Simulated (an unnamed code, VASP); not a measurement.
# CaO: VASP beside the unnamed code

```
Ca O
1.0
     0.00000    2.39755    2.39755
     2.39755    0.00000    2.39755
     2.39755    2.39755    0.00000
Ca O
1 1
Cartesian
  0.0000 0.0000 0.0000
  2.3975 2.3975 2.3975
```

Alike in both runs: task single point; functional HSE06; k mesh 5 × 5 × 5; no spin polarisation.

|  | VASP | unnamed code |
| --- | --- | --- |
| version | VASP 6.6.1 | unnamed code |
| potentials or method | VASP PAW PBE potentials, release 64 (Ca_sv, O) | plane waves |
| plane-wave cutoff (eV) | 520 | 420 |
| occupations | gaussian, width 0.01 eV | fixed |
| valence electrons in the cell | 16 | 16 |

```tsv
	VASP	unnamed code	unnamed code less VASP
gap on the k mesh at the Fermi level (eV)	5.49	5.51	+0.017
pressure (GPa)	1.0	0.2	-0.75
```

The unnamed code's warnings: stress exchange threshold loose, stress scf threshold loose.

The k mesh is coarse, so the values compare programs but aren't converged.

How long it took:

- unnamed code: 5.9 s of wall time on 4 threads of an Arm Neoverse N1, started by `dft run input.yaml --threads 4 --pin off --max-ram 3686MiB --backend cpu --events-out ev --progress --plain --runs-dir out`.

Each time is that of a single run on a host shared with other jobs, which can slow it. A run may also have computed things that aren't shown. The unnamed code was a development build.
